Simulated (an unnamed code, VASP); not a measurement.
# Fe2Si in VASP and in the unnamed code

The input INCAR:

```
SYSTEM = Fe2Si
PREC = Accurate
ENCUT = 600
EDIFF = 1E-6
ISMEAR = -1
SIGMA = 0.0204
LREAL = .FALSE.
LASPH = .TRUE.
NELM = 120
ALGO = Normal
ISIF = 2
LWAVE = .FALSE.
LCHARG = .TRUE.
GGA = PE
LELF = .TRUE.
LVHAR = .TRUE.
NBANDS = 29
GGA_COMPAT = .FALSE.
```

File KPOINTS:

```
Automatic mesh
0
G
  5 5 5
  0 0 0
```

POSCAR

```
Fe2Si
1.0
   -2.8255880000      2.8255880000      2.3499560000
    2.8255880000     -2.8255880000      2.3499560000
    2.8255880000      2.8255880000     -2.3499560000
Si Fe
2 4
Direct
    0.2500000000      0.2500000000      0.0000000000
    0.7500000000      0.7500000000      0.0000000000
    0.6661000000      0.1661000000      0.8322000000
    0.1661000000      0.3339000000      0.5000000000
    0.3339000000      0.8339000000      0.1678000000
    0.8339000000      0.6661000000      0.5000000000
```

Input for the unnamed code:

```yaml
crystal:
  lattice:
    - [-2.825588, 2.825588, 2.349956]
    - [2.825588, -2.825588, 2.349956]
    - [2.825588, 2.825588, -2.349956]
  atoms:
    - { symbol: Si, position: [0.25, 0.25, 0.0] }
    - { symbol: Si, position: [0.75, 0.75, 0.0] }
    - { symbol: Fe, position: [0.6661, 0.1661, 0.8322] }
    - { symbol: Fe, position: [0.1661, 0.3339, 0.5] }
    - { symbol: Fe, position: [0.3339, 0.8339, 0.1678] }
    - { symbol: Fe, position: [0.8339, 0.6661, 0.5] }
  symmetry: { tolerance: 0.0003 }
kpoints:
  mp_grid: { grid: [5, 5, 5], shift: [0, 0, 0] }
magnetization:
  spin_polarized: false
scf:
  occupations: { method: fermi_dirac, width: 0.0204 }
hamiltonian:
  pseudopotentials: { kind: paw }
  xc: pbe
basis:
  ecutwfc: 420
output:
  forces: true
  stress: true
  eigenvalues: true
```

Alike in both runs: task single point; functional PBE; k mesh 5 × 5 × 5; occupations fermi-dirac, width 0.0204 eV; no spin polarisation.

|  | VASP | unnamed code |
| --- | --- | --- |
| version | VASP 6.6.1 | unnamed code |
| potentials or method | VASP PAW PBE potentials, release 64 (Si, Fe), cutoff 600 eV | PAW plane waves |
| valence electrons in the cell | 40 | 72 |

|  | VASP | unnamed code | unnamed code less VASP |
| --- | --- | --- | --- |
| gap on the k mesh at the Fermi level (eV) | none | none | - |
| pressure (GPa) | -20.2 | -20.4 | -0.23 |
| traceless stress, the component that is largest in VASP (GPa) | 8.83 | 8.75 | -0.074 |
| rms of the force components (eV/Å) | 0.213 | 0.212 | -0.0012 |

Atom by atom the forces differ by 0.001 eV/Å (rms over components). A gap of «none» marks a metal or a gap that the smearing closes. VASP's potentials hold 40 valence electrons a cell and the unnamed code's 72, so a difference there can come from the potentials and not from the codes.

How long it took:

|  | VASP | unnamed code |
| --- | --- | --- |
| wall time | not given | 4.3 s |
| run on | 1 core | 1 thread |
| processor | Intel Xeon 6975P-C | Intel Xeon Platinum 8375C (Ice Lake) |
| launch command | `mpirun -np 1 vasp_std > vasp.out` | `dft run input.yaml --threads 1 --pin off --max-ram 2560MiB --backend cpu --events-out ev --progress --plain --runs-dir out` |

Each run was timed once on a shared host, so it is rough. A time includes anything else that the run computed. The unnamed code was a development build.
